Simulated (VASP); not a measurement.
Wanted: the native input for a VASP 6.6.1 run.

```
Task                   : single point
Functional             : PBE
Potentials or basis    : VASP PAW PBE potentials, release 64 (Li_sv, Pr_3, N), 4f in core
Cutoff                 : 750 eV
k mesh                 : 5 × 5 × 2
Occupations            : gaussian, width 0.2 eV
Spin                   : no spin polarisation
Dipole correction      : no
Further INCAR settings : ALGO = Normal; EDIFF = 1e-06; NBANDS = 32
```

The structure of LiPr3N2 lies in POSCAR:

```
LiPr3N2
1.0
    3.6693795882      0.0000000000      0.0000000000
   -1.8346897941      3.1777759395      0.0000000000
    0.0000000000      0.0000000000     11.9728012696
Li Pr N
1 3 2
Direct
    0.0000000000      0.0000000000      0.0000000000
    0.3333333333      0.6666666667      0.2610816937
    0.6666666667      0.3333333333      0.7389183063
    0.0000000000      0.0000000000      0.5000000000
    0.3333333333      0.6666666667      0.6339227334
    0.6666666667      0.3333333333      0.3660772666
```

The cell was generated, and may not be a known phase.

One way to write it, as run:

INCAR

```
SYSTEM = LiPr3N2
  PREC = Accurate
  ENCUT = 750
  EDIFF = 1E-6
  ISMEAR = 0
  SIGMA = 0.2
  LREAL = .False.
  LASPH = .True.
  NELM = 200
  ALGO = Normal
  ISIF = 2
  LWAVE = .False.
  LCHARG = .False.
  GGA = PE
  NBANDS = 32
  GGA_COMPAT = .False.
  LMAXMIX = 6
```

KPOINTS

```
regular mesh
0
Gamma
  5 5 2
  0 0 0
```

Potentials or basis: VASP PAW PBE potentials, release 64 (Li_sv, Pr_3, N), 4f in core.

The run is started by

```sh
$ cat potpaw_PBE.64/Li_sv/POTCAR potpaw_PBE.64/Pr_3/POTCAR potpaw_PBE.64/N/POTCAR > POTCAR
$ mpirun -np 1 vasp_std > vasp.out
```

Results of the run:

The pressure is 0.1 GPa and the largest force is 0.055 eV/Å. The band gap on the k mesh is zero (bands 23 and 24 overlap by 0.16 eV).

Caveat: the k points lie up to 0.40 Å⁻¹ apart; spin-orbit coupling is left out, which moves the levels of the heavy elements; the 4f electrons are frozen in the core, so they carry no moment and show no levels; the run has no spin polarisation.

Wall time 55 s on 1 thread of Intel(R) Xeon(R) 6975P-C (Granite Rapids), with other jobs on the host, peak memory 0.39 GiB.
